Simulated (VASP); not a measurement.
# GaMo (P4mm) in VASP: single point with PBE

Aim: the single point of GaMo with PBE.

All numbers are computed with VASP 6.6.1; they aren't measurements. Logs are shortened: lines on timing, memory, paths and dates and some standing lists are left out, and cuts for length are marked.

## 1. The cell of the first run

Symmetry: P4mm, No. 99, tetragonal system. The conventional cell has a = 4.489 Å, b = 4.489 Å, c = 5.549 Å, α = 90.00°, β = 90.00°, γ = 90.00°. Ga (site symmetry 2mm) has 6 Ga at 2.60 to 3.17 Å and 4 Mo at 2.68 to 2.78 Å within 3.4 Å. Within 3.4 Å of Ga (site symmetry 4mm) lie 4 Ga at 2.60 Å and 6 Mo at 2.68 to 2.78 Å. Within 3.4 Å of Mo (site symmetry 2mm) lie 6 Mo at 2.60 to 3.17 Å and 4 Ga at 2.68 to 2.78 Å. Mo (site symmetry 4mm) has 4 Mo at 2.60 Å and 6 Ga at 2.68 to 2.78 Å within 3.4 Å.

The cell was generated, and may not be a known phase.

## 2. Single point, PBE

INCAR

```
PREC = Accurate ; ENCUT = 520
EDIFF = 1E-7 ; ISMEAR = 0
SIGMA = 0.2 ; LREAL = False
LASPH = True ; NELM = 60
ALGO = Fast ; ISIF = 2
LWAVE = False ; LCHARG = False
GGA = PE ; NBANDS = 50
```

KPOINTS

```
Automatic mesh
0
Gamma
  4 4 3
```

POSCAR

```
GaMo
1.0
    4.4890586384      0.0000000000      0.0000000000
    0.0000000000      4.4890586384      0.0000000000
    0.0000000000      0.0000000000      5.5487711205
Ga Mo
3 3
Direct
    0.5000000000      0.0000000000      0.2023151248
    0.0000000000      0.5000000000      0.2023151248
    0.5000000000      0.5000000000      0.4391181638
    0.5000000000      0.0000000000      0.7019727417
    0.0000000000      0.5000000000      0.7019727417
    0.5000000000      0.5000000000      0.9376297033
```

Potentials or basis: VASP PAW PBE potentials, release 64 (Ga_d, Mo_sv).

The run is started by

```bash
> cat potpaw_PBE.64/Ga_d/POTCAR potpaw_PBE.64/Mo_sv/POTCAR > POTCAR
> mpirun -np 1 vasp_std > vasp.out
```

OUTCAR:

```text
PREC = Accurate
   ENCUT = 520
   EDIFF = 1E-7
   ISMEAR = 0
   LREAL = False
   LASPH = True
   NELM = 60
   ISIF = 2
   GGA = PE

 ion  position               nearest neighbor table
   1  0.500  0.000  0.202-   3 2.60   3 2.60   6 2.68   6 2.68   4 2.77   4 2.78
   2  0.000  0.500  0.202-   3 2.60   3 2.60   6 2.68   6 2.68   5 2.77   5 2.78
   3  0.500  0.500  0.439-   1 2.60   2 2.60   1 2.60   2 2.60   4 2.68   4 2.68   5 2.68   5 2.68
                             6 2.77   6 2.78
   4  0.500  0.000  0.702-   6 2.60   6 2.60   3 2.68   3 2.68   1 2.77   1 2.78   5 3.17   5 3.17
                             5 3.17   5 3.17
   5  0.000  0.500  0.702-   6 2.60   6 2.60   3 2.68   3 2.68   2 2.77   2 2.78   4 3.17   4 3.17
                             4 3.17   4 3.17
   6  0.500  0.500  0.938-   4 2.60   5 2.60   4 2.60   5 2.60   1 2.68   1 2.68   2 2.68   2 2.68
                             3 2.77   3 2.78

  LATTYP: Found a simple tetragonal cell.
 ALAT       =     4.4890586384
 C/A-ratio  =     1.2360656359

  Lattice vectors:

 A1 = (   4.4890586384,   0.0000000000,   0.0000000000)
 A2 = (   0.0000000000,   4.4890586384,   0.0000000000)
 A3 = (   0.0000000000,   0.0000000000,   5.5487711205)

Analysis of symmetry for initial positions (statically):
=====================================================================
 Subroutine PRICEL returns:
 Original cell was already a primitive cell.

 Routine SETGRP: Setting up the symmetry group for a
 simple tetragonal supercell.

 Subroutine GETGRP returns: Found  8 space group operations
 (whereof  8 operations were pure point group operations)
 out of a pool of 16 trial point group operations.

The static configuration has the point symmetry C_4v.

Analysis of symmetry for dynamics (positions and initial velocities):
=====================================================================
 Subroutine PRICEL returns:
 Original cell was already a primitive cell.

 Routine SETGRP: Setting up the symmetry group for a
 simple tetragonal supercell.

 Subroutine GETGRP returns: Found  8 space group operations
 (whereof  8 operations were pure point group operations)
 out of a pool of 16 trial point group operations.

The dynamic configuration has the point symmetry C_4v.

 Subroutine INISYM returns: Found  8 space group operations
 (whereof  8 operations are pure point group operations),
 and found     1 'primitive' translations

----------------------------------------------------------------------------------------

                                     Primitive cell

  volume of cell :     111.8169

  direct lattice vectors                    reciprocal lattice vectors
     4.489058638  0.000000000  0.000000000     0.222763853  0.000000000  0.000000000
     0.000000000  4.489058638  0.000000000     0.000000000  0.222763853  0.000000000
     0.000000000  0.000000000  5.548771120     0.000000000  0.000000000  0.180220084

  length of vectors
     4.489058638  4.489058638  5.548771120     0.222763853  0.222763853  0.180220084

  position of ions in fractional coordinates (direct lattice)
     0.500000000  0.000000000  0.202315125
     0.000000000  0.500000000  0.202315125
     0.500000000  0.500000000  0.439118164
     0.500000000  0.000000000  0.701972742
     0.000000000  0.500000000  0.701972742
     0.500000000  0.500000000  0.937629703

  ion indices of the primitive-cell ions
   primitive index   ion index
                 1           1
                 2           2
                 3           3
                 4           4
                 5           5
                 6           6

----------------------------------------------------------------------------------------

 KPOINTS: Automatic mesh

Automatic generation of k-mesh.
 Grid dimensions read from file:
 generate k-points for:    4    4    3

 Generating k-lattice:

  Cartesian coordinates                     Fractional coordinates (reciprocal lattice)
     0.055690963  0.000000000  0.000000000     0.250000000  0.000000000  0.000000000
     0.000000000  0.055690963  0.000000000     0.000000000  0.250000000  0.000000000
     0.000000000  0.000000000  0.060073361     0.000000000  0.000000000  0.333333333

  Length of vectors
     0.055690963  0.055690963  0.060073361

  Shift w.r.t. Gamma in fractional coordinates (k-lattice)
     0.000000000  0.000000000  0.000000000

 Subroutine IBZKPT returns following result:
 ===========================================

 Found     12 irreducible k-points:

 Following reciprocal coordinates:
            Coordinates               Weight
  0.000000  0.000000  0.000000      1.000000
  0.250000  0.000000  0.000000      4.000000
  0.500000  0.000000  0.000000      2.000000
  0.250000  0.250000  0.000000      4.000000
  0.500000  0.250000  0.000000      4.000000
  0.500000  0.500000  0.000000      1.000000
  0.000000  0.000000  0.333333      2.000000
  0.250000  0.000000  0.333333      8.000000
  0.500000  0.000000  0.333333      4.000000
  0.250000  0.250000  0.333333      8.000000
  0.500000  0.250000  0.333333      8.000000
  0.500000  0.500000  0.333333      2.000000
   k-points           NKPTS =     12   k-points in BZ     NKDIM =     12   number of bands    NBANDS=     50
   number of dos      NEDOS =    301   number of ions     NIONS =      6
   total plane-waves  NPLWV =  54432
   dimension x,y,z NGX =    36 NGY =   36 NGZ =   42
   dimension x,y,z NGXF=    72 NGYF=   72 NGZF=   84
   ions per type =               3   3
   NGX,Y,Z   is equivalent  to a cutoff of  13.33, 13.33, 12.58 a.u.
   NGXF,Y,Z  is equivalent  to a cutoff of  26.66, 26.66, 25.17 a.u.
 SYSTEM =  unknown system
   PREC   = accura    normal or accurate (medium, high low for compatibility)
   ISTART =      0    job   : 0-new  1-cont  2-samecut
   ICHARG =      2    charge: 1-file 2-atom 10-const
   ISPIN  =      1    spin polarized calculation?
   LNONCOLLINEAR =      F non collinear calculations
   LSORBIT =      F    spin-orbit coupling
   LASPH  =      T    aspherical Exc in radial PAW
   ENCUT  =  520.0 eV  38.22 Ry    6.18 a.u.   8.35  8.35 10.32*2*pi/ulx,y,z
   NELM   =     60;   NELMIN=  2; NELMDL= -5     # of ELM steps
   EDIFF  = 0.1E-06   stopping-criterion for ELM
   LREAL  =      F    real-space projection
   EDIFFG = 0.1E-05   stopping-criterion for IOM
   NSW    =      0    number of steps for IOM
   IBRION =     -1    ionic relax: 0-MD 1-quasi-New 2-CG
   NFREE  =      0    steps in history (QN), initial steepest desc. (CG)
   ISIF   =      2    stress and relaxation
   ISYM   =      2    0-nonsym 1-usesym 2-fastsym
   POTIM  = 0.5000    time-step for ionic-motion
   TEBEG  =    0.0;   TEEND  =   0.0 temperature during run
   PSTRESS=    0.0 pullay stress
   NELECT =      81.0000    total number of electrons
   NUPDOWN=      -1.0000    fix difference up-down
   EMIN   =  10.00;   EMAX   =-10.00  energy-range for DOS
   EFERMI =   0.00;   METHOD = LEGACY
   ISMEAR =     0;   SIGMA  =   0.20  broadening in eV -4-tet -1-fermi 0-gaus
   EFERMI_NEDOS =   21; number of points for ismear=-14 and -15
   IALGO  =     68    algorithm
   IMIX   =      4    mixing-type and parameters
     AMIX     =   0.40;   BMIX     =  1.00
     AMIX_MAG =   1.60;   BMIX_MAG =  1.00
  volume/ion in A,a.u.               =      18.64       125.76
  Fermi-wavevector in a.u.,A,eV,Ry     =   1.470282  2.778431 29.412121  2.161730
  Thomas-Fermi vector in A             =   2.585558
   LORBIT       =      0    0 simple, 1 ext, 2 COOP (PROOUT), +10 PAW based schemes
   GGA     = PE    functional components
   LHFCALC =     F    Hartree Fock is set to
   AEXX    =    0.0000 exact exchange contribution
   IVDW    =     0    specifies the selected vdW correction
   LEPSILON=     F    determine dielectric tensor
   LRPA    =     F    only Hartree local field effects (RPA)
 non-spin polarized calculation
 RMM-DIIS sequential band-by-band and
 Gauss-broadening in eV      SIGMA  =   0.20
  energy-cutoff  :      520.00
  volume of cell :      111.82
 maximum number of plane-waves:      3033
 NGX is ok and might be reduce to    36

 number of electron      80.9999983 magnetization

 Free energy of the ion-electron system (eV)
  ---------------------------------------------------
  ext. energy  EPLUGINS =         0.00000000
  ---------------------------------------------------
  free energy    TOTEN  =       -38.53429852 eV

  energy without entropy =      -38.42794086  energy(sigma->0) =      -38.48111969

 E-fermi :   7.3945     XC(G=0): -11.5174

 val. band max:        7.3734445936   @ k =   0.2500   0.2500   0.3333
 cond. band min:       7.5086533634   @ k =   0.0000   0.0000   0.3333
 fundamental gap:      0.1352087698
 Fermi energy:         7.3945305375

 k-point     1 :       0.0000    0.0000    0.0000
  band No.  band energies     occupation
      1     -53.3477      2.00000
      2     -53.2611      2.00000
      3     -52.9262      2.00000
      4     -27.8226      2.00000
      5     -27.8226      2.00000
      6     -27.4980      2.00000
[... 42 lines left out ...]
     49      10.5197      0.00000
     50      12.3756      0.00000

 k-point     2 :       0.2500    0.0000    0.0000
  band No.  band energies     occupation
      1     -53.3313      2.00000
      2     -53.2671      2.00000
      3     -52.9374      2.00000
      4     -27.8048      2.00000
      5     -27.7754      2.00000
      6     -27.5324      2.00000
[... 42 lines left out ...]
     49      11.1213      0.00000
     50      11.2754      0.00000

 k-point     3 :       0.5000    0.0000    0.0000
  band No.  band energies     occupation
      1     -53.3076      2.00000
      2     -53.2797      2.00000
      3     -52.9490      2.00000
      4     -27.7855      2.00000
      5     -27.6604      2.00000
      6     -27.6399      2.00000
[... 42 lines left out ...]
     49      10.3051      0.00000
     50      10.8435      0.00000

 k-point     4 :       0.2500    0.2500    0.0000
  band No.  band energies     occupation
      1     -53.3161      2.00000
      2     -53.2704      2.00000
      3     -52.9498      2.00000
      4     -27.8351      2.00000
      5     -27.7073      2.00000
      6     -27.5615      2.00000
[... 42 lines left out ...]
     49      11.3333      0.00000
     50      12.2426      0.00000

 k-point     5 :       0.5000    0.2500    0.0000
  band No.  band energies     occupation
      1     -53.2942      2.00000
      2     -53.2796      2.00000
      3     -52.9631      2.00000
      4     -27.8275      2.00000
      5     -27.6563      2.00000
      6     -27.6204      2.00000
[... 42 lines left out ...]
     49      10.6059      0.00000
     50      11.5052      0.00000

 k-point     6 :       0.5000    0.5000    0.0000
  band No.  band energies     occupation
      1     -53.2796      2.00000
      2     -53.2796      2.00000
      3     -52.9784      2.00000
      4     -27.8372      2.00000
      5     -27.6515      2.00000
      6     -27.6515      2.00000
[... 42 lines left out ...]
     49      10.5765      0.00000
     50      12.3823      0.00000

 k-point     7 :       0.0000    0.0000    0.3333
  band No.  band energies     occupation
      1     -53.3477      2.00000
      2     -53.2611      2.00000
      3     -52.9262      2.00000
      4     -27.8225      2.00000
      5     -27.8225      2.00000
      6     -27.4972      2.00000
[... 42 lines left out ...]
     49      11.9837      0.00000
     50      12.0277      0.00000

 k-point     8 :       0.2500    0.0000    0.3333
  band No.  band energies     occupation
      1     -53.3312      2.00000
      2     -53.2670      2.00000
      3     -52.9374      2.00000
      4     -27.8047      2.00000
      5     -27.7762      2.00000
      6     -27.5322      2.00000
[... 42 lines left out ...]
     49      11.6286      0.00000
     50      12.3924      0.00000

 k-point     9 :       0.5000    0.0000    0.3333
  band No.  band energies     occupation
      1     -53.3076      2.00000
      2     -53.2797      2.00000
      3     -52.9491      2.00000
      4     -27.7854      2.00000
      5     -27.6620      2.00000
      6     -27.6409      2.00000
[... 42 lines left out ...]
     49      10.9581      0.00000
     50      10.9955      0.00000

 k-point    10 :       0.2500    0.2500    0.3333
  band No.  band energies     occupation
      1     -53.3161      2.00000
      2     -53.2704      2.00000
      3     -52.9498      2.00000
      4     -27.8362      2.00000
      5     -27.7079      2.00000
      6     -27.5619      2.00000
[... 42 lines left out ...]
     49      11.3547      0.00000
     50      11.5644      0.00000

 k-point    11 :       0.5000    0.2500    0.3333
  band No.  band energies     occupation
      1     -53.2942      2.00000
      2     -53.2796      2.00000
      3     -52.9631      2.00000
      4     -27.8289      2.00000
      5     -27.6580      2.00000
      6     -27.6212      2.00000
[... 42 lines left out ...]
     49      11.2723      0.00000
     50      12.4737      0.00000

 k-point    12 :       0.5000    0.5000    0.3333
  band No.  band energies     occupation
      1     -53.2796      2.00000
      2     -53.2796      2.00000
      3     -52.9784      2.00000
      4     -27.8391      2.00000
      5     -27.6532      2.00000
      6     -27.6532      2.00000
[... 42 lines left out ...]
     49      10.7005      0.00000
     50      10.7005      0.00000

------------------------ aborting loop because EDIFF is reached ----------------------------------------

  FORCE on cell =-STRESS in cart. coord.  units (eV):
  Direction    XX          YY          ZZ          XY          YZ          ZX
  --------------------------------------------------------------------------------------
  -------------------------------------------------------------------------------------
  Total        0.3488752      0.3488752      0.5871285      0.0000000     -0.0000000      0.0000000
  in kB        4.9988863      4.9988863      8.4127194      0.0000000     -0.0000000      0.0000000
  external PRESSURE =       6.1368306 kB  Pullay stress =       0.0000000 kB

 VOLUME and BASIS-vectors are now :
 -----------------------------------------------------------------------------
  energy-cutoff  :      520.00
  volume of cell :      111.82
      direct lattice vectors                 reciprocal lattice vectors
     4.489058638  0.000000000  0.000000000     0.222763853  0.000000000  0.000000000
     0.000000000  4.489058638  0.000000000     0.000000000  0.222763853  0.000000000
     0.000000000  0.000000000  5.548771120     0.000000000  0.000000000  0.180220084

 POSITION                                       TOTAL-FORCE (eV/Angst)
 -----------------------------------------------------------------------------------
      2.24453      0.00000      1.12260         0.000000      0.000000      0.031352
      0.00000      2.24453      1.12260         0.000000     -0.000000      0.031352
      2.24453      2.24453      2.43657        -0.000000      0.000000     -0.048380
      2.24453      0.00000      3.89509         0.000000      0.000000     -0.039753
      0.00000      2.24453      3.89509         0.000000      0.000000     -0.039753
      2.24453      2.24453      5.20269         0.000000      0.000000      0.065181
 -----------------------------------------------------------------------------------
    total drift:                                0.000000     -0.000000     -0.000388

  FREE ENERGIE OF THE ION-ELECTRON SYSTEM (eV)
  ---------------------------------------------------
  free  energy   TOTEN  =       -38.5342985233 eV

  energy  without entropy=      -38.4279408618  energy(sigma->0) =      -38.48111969
```

It took 93 s on 1 thread of Intel Xeon Platinum 8488C (Sapphire Rapids), shared host; peak memory 0.24 GiB.

What came out:

```yaml
Free_energy: -38.5343 eV
Pressure: 0.6 GPa
Largest_force: 0.065 eV/Å
Band_gap_on_the_k_mesh: zero (an odd number of electrons rules out a gap without spin polarisation)
```

Forces in eV/Å, atoms in the order of the input:
```
Ga   0.000  0.000  0.031
Ga   0.000  0.000  0.031
Ga   0.000  0.000 -0.048
Mo   0.000  0.000 -0.040
Mo   0.000  0.000 -0.040
Mo   0.000  0.000  0.065
```

Stress tensor (GPa, compression positive):
```
0.50 0.00 0.00
0.00 0.50 0.00
0.00 0.00 0.84
```

Levels at points of the mesh, in eV from the Fermi level:
```csv
k point,band 37,band 38,band 39,band 40,band 41,band 42,band 43,band 44,band 45,band 46
"(0.00, 0.00, 0.00)",-0.92,-0.58,-0.44,-0.15,-0.15,0.68,0.68,1.30,1.72,2.36
"(0.50, 0.00, 0.00)",-1.49,-0.97,-0.24,-0.06,-0.05,0.58,0.96,1.30,1.49,1.52
"(0.50, 0.50, 0.00)",-0.59,-0.59,-0.29,0.14,0.14,0.94,1.15,1.36,1.36,1.85
```

Caveat: the k points lie up to 0.38 Å⁻¹ apart, too coarse for converged energies and pressures of a metal.

The gap in the log of VASP goes by the Fermi energy; the results here count the filled bands.